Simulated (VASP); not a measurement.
PbSe: relaxation of cell and atoms with LDA

The system is PbSe.

```
CELL_PARAMETERS angstrom
0.00000 3.06000 3.06000
3.06000 0.00000 3.06000
3.06000 3.06000 0.00000
ATOMIC_POSITIONS crystal
Pb 0.00000 0.00000 0.00000
Se 0.50000 0.50000 0.50000
```

```
Program                : VASP 6.6.1
Task                   : relaxation of cell and atoms
Functional             : LDA
Potentials or basis    : VASP PAW LDA potentials, release 64 (Pb_d, Se)
Cutoff                 : 500 eV
k mesh                 : 10 × 10 × 10
Occupations            : gaussian, width 0.01 eV
Spin                   : no spin polarisation
Dipole correction      : no
Further INCAR settings : ALGO = Normal; EDIFF = 1e-07; IBRION = 2; EDIFFG = -0.002; NSW = 100; ISIF = 3
```

```
Relaxed volume                        : 27.63 Å³/atom
Relaxed cell                          : a = 4.276 Å, b = 4.276 Å, c = 4.276 Å, α = 60.00°, β = 60.00°, γ = 60.00°
Space group after relaxing (to 0.1 Å) : Fm-3m (No. 225)
Energy gained by relaxing             : 6.4 meV/atom
Ionic steps                           : 17
Pressure after relaxing               : 0.0 GPa
Band gap on the k mesh                : 0.03 eV
```

Step by step:
```
step  energy change (eV)  largest force (eV/Å)  pressure (GPa)  volume (Å³)
   1              0.0000                0.0000           -1.96        57.31
   2             -0.0108                0.0000            0.81        54.45
   3             -0.0129                0.0000            0.02        55.24
   4             -0.0129                0.0000           -0.02        55.28
   5             -0.0129                0.0000           -0.02        55.28
   6             -0.0129                0.0000           -0.02        55.28
   7             -0.0129                0.0000           -0.02        55.28
   8             -0.0129                0.0000           -0.02        55.28
   9             -0.0129                0.0000           -0.02        55.28
  10             -0.0129                0.0000           -0.02        55.28
  11             -0.0129                0.0000           -0.02        55.28
  12             -0.0129                0.0000           -0.02        55.28
  13             -0.0129                0.0000           -0.02        55.28
  14             -0.0129                0.0000           -0.02        55.28
  15             -0.0129                0.0000           -0.02        55.28
  16             -0.0129                0.0000           -0.02        55.27
  17             -0.0129                0.0000           -0.01        55.26
```

Final structure:
```xyz
2
Lattice="0.0000 3.0232 3.0232 3.0232 0.0000 3.0232 3.0232 3.0232 0.0000" Properties=species:S:1:pos:R:3 pbc="T T T"
Pb    3.0232    3.0232    0.0000
Se    3.0232    3.0232    3.0232
```

Levels at points of the mesh, in eV from the valence-band top:
| k point | band 7 | band 8 | band 9 | band 10 | band 11 | band 12 | band 13 | band 14 |
| --- | --- | --- | --- | --- | --- | --- | --- | --- |
| (0.00, 0.00, 0.00) | -6.36 | -2.07 | -2.07 | -2.07 | 4.65 | 4.65 | 4.65 | 6.36 |
| (0.50, 0.00, 0.00) | -9.11 | -1.62 | -1.62 | 0.00 | 0.03 | 1.49 | 1.49 | 8.42 |
| (0.50, 0.50, 0.00) | -7.55 | -5.37 | -3.52 | -3.52 | 3.42 | 5.61 | 5.61 | 6.07 |

Wall time 2.2 min on 1 thread of Intel Xeon 8481C, on a shared host, peak memory 0.19 GiB.

Caveat: spin-orbit coupling is left out, which moves the levels of the heavy elements. A k mesh can miss the band edges.
